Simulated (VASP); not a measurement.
# O2 in VASP: single point with r2SCAN

Aim: the single point of O2 with r2SCAN.

All numbers are computed with VASP 6.6.1; they aren't measurements. Logs are shortened: lines on timing, memory, paths and dates and some standing lists are left out, and cuts for length are marked.

**1. The cell of the first run**

The cell holds a molecule in a box, 2 atoms: a = 10.000 Å, b = 10.500 Å, c = 11.000 Å, α = 90.00°, β = 90.00°, γ = 90.00°.

**2. Single point, r2SCAN, collinear spin, ferromagnetic start**

POSCAR reads:

```
O
1.0
   10.0000000000      0.0000000000      0.0000000000
    0.0000000000     10.5000000000      0.0000000000
    0.0000000000      0.0000000000     11.0000000000
O
2
Direct
    0.5000000000      0.5000000000      0.4451796436
    0.5000000000      0.5000000000      0.5548203564
```

INCAR.step1 reads:

```
PREC = Accurate
ENCUT = 1100
ISMEAR = 0
SIGMA = 0.01
LREAL = False
LASPH = True
NELM = 200
ISPIN = 2
MAGMOM = 1 1
NBANDS = 17
GGA = PE
ALGO = Normal
EDIFF = 1E-5
LWAVE = True
LCHARG = False
GGA_COMPAT = False
NELMDL = -8
```

INCAR.step2 reads:

```
PREC = Accurate
ENCUT = 1100
EDIFF = 1E-6
ISMEAR = 0
SIGMA = 0.01
LREAL = False
LASPH = True
NELM = 200
ALGO = Normal
ISIF = 2
LWAVE = False
LCHARG = True
ISPIN = 2
MAGMOM = 1 1
LORBIT = 11
METAGGA = R2SCAN
LMIXTAU = True
LELF = True
LVHAR = True
NBANDS = 17
ISTART = 1
GGA_COMPAT = False
```

KPOINTS reads:

```
regular mesh
0
Gamma
  1 1 1
```

Potentials or basis: VASP PAW PBE potentials, release 64 (O_h).

On the command line:

```console
> cat potpaw_PBE.64/O_h/POTCAR > POTCAR
> cp INCAR.step1 INCAR
> mpirun -np 1 vasp_gam > vasp.out
> cp INCAR.step2 INCAR
> mpirun -np 1 vasp_gam > vasp.out
```

OUTCAR:

```text
PREC = Accurate
   ENCUT = 1100
   EDIFF = 1E-6
   ISMEAR = 0
   LREAL = False
   LASPH = True
   NELM = 200
   ISIF = 2
   ISPIN = 2
   LORBIT = 11
   METAGGA = R2SCAN
   ISTART = 1

 ion  position               nearest neighbor table
   1  0.500  0.500  0.445-   2 1.21
   2  0.500  0.500  0.555-   1 1.21

  LATTYP: Found a simple orthorhombic cell.
 ALAT       =    10.0000000000
 B/A-ratio  =     1.0500000000
 C/A-ratio  =     1.1000000000

  Lattice vectors:

 A1 = (  10.0000000000,   0.0000000000,   0.0000000000)
 A2 = (   0.0000000000,  10.5000000000,   0.0000000000)
 A3 = (   0.0000000000,   0.0000000000,  11.0000000000)

Analysis of symmetry for initial positions (statically):
=====================================================================
 Subroutine PRICEL returns:
 Original cell was already a primitive cell.

 Routine SETGRP: Setting up the symmetry group for a
 simple orthorhombic supercell.

 Subroutine GETGRP returns: Found  8 space group operations
 (whereof  8 operations were pure point group operations)
 out of a pool of  8 trial point group operations.

The static configuration has the point symmetry D_2h.

Analysis of symmetry for dynamics (positions and initial velocities):
=====================================================================
 Subroutine PRICEL returns:
 Original cell was already a primitive cell.

 Routine SETGRP: Setting up the symmetry group for a
 simple orthorhombic supercell.

 Subroutine GETGRP returns: Found  8 space group operations
 (whereof  8 operations were pure point group operations)
 out of a pool of  8 trial point group operations.

The dynamic configuration has the point symmetry D_2h.

Analysis of structural, dynamic, and magnetic symmetry:
=====================================================================
 Subroutine PRICEL returns:
 Original cell was already a primitive cell.

 Routine SETGRP: Setting up the symmetry group for a
 simple orthorhombic supercell.

 Subroutine GETGRP returns: Found  8 space group operations
 (whereof  8 operations were pure point group operations)
 out of a pool of  8 trial point group operations.

The overall configuration has the point symmetry D_2h.

 Subroutine INISYM returns: Found  8 space group operations
 (whereof  8 operations are pure point group operations),
 and found     1 'primitive' translations

----------------------------------------------------------------------------------------

                                     Primitive cell

  volume of cell :    1155.0000

  direct lattice vectors                    reciprocal lattice vectors
    10.000000000  0.000000000  0.000000000     0.100000000  0.000000000  0.000000000
     0.000000000 10.500000000  0.000000000     0.000000000  0.095238095  0.000000000
     0.000000000  0.000000000 11.000000000     0.000000000  0.000000000  0.090909091

  length of vectors
    10.000000000 10.500000000 11.000000000     0.100000000  0.095238095  0.090909091

  position of ions in fractional coordinates (direct lattice)
     0.500000000  0.500000000  0.445179644
     0.500000000  0.500000000  0.554820356

  ion indices of the primitive-cell ions
   primitive index   ion index
                 1           1
                 2           2

----------------------------------------------------------------------------------------

 KPOINTS: regular mesh

Automatic generation of k-mesh.
 Grid dimensions read from file:
 generate k-points for:    1    1    1

 Generating k-lattice:

  Cartesian coordinates                     Fractional coordinates (reciprocal lattice)
     0.100000000  0.000000000  0.000000000     1.000000000  0.000000000  0.000000000
     0.000000000  0.095238095  0.000000000     0.000000000  1.000000000  0.000000000
     0.000000000  0.000000000  0.090909091     0.000000000  0.000000000  1.000000000

  Length of vectors
     0.100000000  0.095238095  0.090909091

  Shift w.r.t. Gamma in fractional coordinates (k-lattice)
     0.000000000  0.000000000  0.000000000

 Subroutine IBZKPT returns following result:
 ===========================================

 Found      1 irreducible k-points:

 Following reciprocal coordinates:
            Coordinates               Weight
  0.000000  0.000000  0.000000      1.000000
   k-points           NKPTS =      1   k-points in BZ     NKDIM =      1   number of bands    NBANDS=     17
   number of dos      NEDOS =    301   number of ions     NIONS =      2
   total plane-waves  NPLWV = ******
   dimension x,y,z NGX =   108 NGY =  120 NGZ =  120
   dimension x,y,z NGXF=   216 NGYF=  240 NGZF=  240
   ions per type =               2
   NGX,Y,Z   is equivalent  to a cutoff of  17.95, 19.00, 18.14 a.u.
   NGXF,Y,Z  is equivalent  to a cutoff of  35.91, 38.00, 36.27 a.u.
 SYSTEM =  unknown system
   PREC   = accura    normal or accurate (medium, high low for compatibility)
   ISTART =      1    job   : 0-new  1-cont  2-samecut
   ICHARG =      0    charge: 1-file 2-atom 10-const
   ISPIN  =      2    spin polarized calculation?
   LNONCOLLINEAR =      F non collinear calculations
   LSORBIT =      F    spin-orbit coupling
   LASPH  =      T    aspherical Exc in radial PAW
   ENCUT  = 1100.0 eV  80.85 Ry    8.99 a.u.  27.04 28.40 29.75*2*pi/ulx,y,z
   NELM   =    200;   NELMIN=  2; NELMDL=  0     # of ELM steps
   EDIFF  = 0.1E-05   stopping-criterion for ELM
   LREAL  =      F    real-space projection
   EDIFFG = 0.1E-04   stopping-criterion for IOM
   NSW    =      0    number of steps for IOM
   IBRION =     -1    ionic relax: 0-MD 1-quasi-New 2-CG
   NFREE  =      0    steps in history (QN), initial steepest desc. (CG)
   ISIF   =      2    stress and relaxation
   ISYM   =      2    0-nonsym 1-usesym 2-fastsym
   POTIM  = 0.5000    time-step for ionic-motion
   TEBEG  =    0.0;   TEEND  =   0.0 temperature during run
   PSTRESS=    0.0 pullay stress
   NELECT =      12.0000    total number of electrons
   NUPDOWN=      -1.0000    fix difference up-down
   EMIN   =  10.00;   EMAX   =-10.00  energy-range for DOS
   EFERMI =   0.00;   METHOD = LEGACY
   ISMEAR =     0;   SIGMA  =   0.01  broadening in eV -4-tet -1-fermi 0-gaus
   EFERMI_NEDOS =   21; number of points for ismear=-14 and -15
   IALGO  =     38    algorithm
   IMIX   =      4    mixing-type and parameters
     AMIX     =   0.40;   BMIX     =  1.00
     AMIX_MAG =   1.60;   BMIX_MAG =  1.00
  volume/ion in A,a.u.               =     577.50      3897.16
  Fermi-wavevector in a.u.,A,eV,Ry     =   0.357225  0.675056  1.736231  0.127609
  Thomas-Fermi vector in A             =   1.274455
   LORBIT       =     11    0 simple, 1 ext, 2 COOP (PROOUT), +10 PAW based schemes
   METAGGA = R2SCAN    functional components
   LHFCALC =     F    Hartree Fock is set to
   AEXX    =    0.0000 exact exchange contribution
   IVDW    =     0    specifies the selected vdW correction
   LEPSILON=     F    determine dielectric tensor
   LRPA    =     F    only Hartree local field effects (RPA)
 spin polarized calculation
 Gauss-broadening in eV      SIGMA  =   0.01
  energy-cutoff  :     1100.00
  volume of cell :     1155.00
 maximum number of plane-waves:     47827
   NGX = 55   NGY = 57   NGZ = 59

 number of electron      11.9999999 magnetization       1.9999998

 Free energy of the ion-electron system (eV)
  ---------------------------------------------------
  ext. energy  EPLUGINS =         0.00000000
  ---------------------------------------------------
  free energy    TOTEN  =       -12.07607815 eV

  energy without entropy =      -12.07607815  energy(sigma->0) =      -12.07607815

 E-fermi :  -7.2431     XC(G=0):  -0.3120

 val. band max:       -7.2956053862   @ k =   0.0000   0.0000   0.0000
 cond. band min:      -3.8404070255   @ k =   0.0000   0.0000   0.0000
 fundamental gap:      3.4551983608
 Fermi energy:        -7.2431307769

 spin component 1

 k-point     1 :       0.0000    0.0000    0.0000
  band No.  band energies     occupation
      1     -34.3845      1.00000
      2     -21.8076      1.00000
      3     -14.1819      1.00000
      4     -14.1818      1.00000
      5     -13.9463      1.00000
      6      -7.2957      1.00000
[... 9 lines left out ...]
     16       2.6116      0.00000
     17       2.6439      0.00000
 Fermi energy:        -7.2431307769

 spin component 2

 k-point     1 :       0.0000    0.0000    0.0000
  band No.  band energies     occupation
      1     -32.9997      1.00000
      2     -19.3891      1.00000
      3     -12.8835      1.00000
      4     -11.6820      1.00000
      5     -11.6817      1.00000
      6      -3.8404      0.00000
[... 9 lines left out ...]
     16       2.6688      0.00000
     17       2.6981      0.00000

------------------------ aborting loop because EDIFF is reached ----------------------------------------

  FORCE on cell =-STRESS in cart. coord.  units (eV):
  Direction    XX          YY          ZZ          XY          YZ          ZX
  --------------------------------------------------------------------------------------
  -------------------------------------------------------------------------------------
  Total       -0.0261014     -0.0222011      0.0051205     -0.0000000      0.0000000      0.0000000
  in kB       -0.0362070     -0.0307967      0.0071030     -0.0000000      0.0000000      0.0000000
  external PRESSURE =      -0.0199669 kB  Pullay stress =       0.0000000 kB

 VOLUME and BASIS-vectors are now :
 -----------------------------------------------------------------------------
  energy-cutoff  :     1100.00
  volume of cell :     1155.00
      direct lattice vectors                 reciprocal lattice vectors
    10.000000000  0.000000000  0.000000000     0.100000000  0.000000000  0.000000000
     0.000000000 10.500000000  0.000000000     0.000000000  0.095238095  0.000000000
     0.000000000  0.000000000 11.000000000     0.000000000  0.000000000  0.090909091

 POSITION                                       TOTAL-FORCE (eV/Angst)
 -----------------------------------------------------------------------------------
      5.00000      5.25000      4.89698        -0.000000      0.000000     -0.024155
      5.00000      5.25000      6.10302         0.000000     -0.000000      0.024155
 -----------------------------------------------------------------------------------
    total drift:                                0.000000     -0.000000      0.000000

  FREE ENERGIE OF THE ION-ELECTRON SYSTEM (eV)
  ---------------------------------------------------
  free  energy   TOTEN  =       -12.0760781487 eV

  energy  without entropy=      -12.0760781487  energy(sigma->0) =      -12.07607815

 total charge

# of ion       s       p       d       tot
------------------------------------------
    1        1.091   2.231   0.000   3.322
    2        1.091   2.231   0.000   3.322
--------------------------------------------------
tot          2.182   4.462   0.000   6.644

 magnetization (x)

# of ion       s       p       d       tot
------------------------------------------
    1        0.021   0.627   0.000   0.648
    2        0.021   0.627   0.000   0.648
--------------------------------------------------
tot          0.042   1.254   0.000   1.296
```

Wall time 21 min (1 thread of AMD EPYC 7R13 (Zen 3), shared host); peak memory 4.2 GiB.

What came out:

```
Free energy                                           : -12.0761 eV
Largest force                                         : 0.024 eV/Å
Gap between the frontier levels                       : 3.46 eV
Net moment                                            : 2.00 μB per cell
Site moments                                          : O +0.65 μB
Valence electrons inside the program's atomic spheres : O 3.32
```

Forces on the atoms (eV/Å):
```
O    0.000  0.000 -0.024
O    0.000  0.000  0.024
```

Levels at points of the mesh, in eV from the valence-band top:
Spin up:
```
           k point  band 3  band 4  band 5  band 6  band 7  band 8  band 9  band 10  band 11  band 12
(0.00, 0.00, 0.00)   -6.89   -6.89   -6.65    0.00    0.00    7.35    8.49     8.58     8.67     8.75
```
Spin down:
| k point | band 2 | band 3 | band 4 | band 5 | band 6 | band 7 | band 8 | band 9 |
| --- | --- | --- | --- | --- | --- | --- | --- | --- |
| (0.00, 0.00, 0.00) | -12.09 | -5.59 | -4.39 | -4.39 | 3.46 | 3.46 | 7.40 | 8.60 |

Caveat: the PAW data sets were made with another functional, which shifts forces and pressure a little.
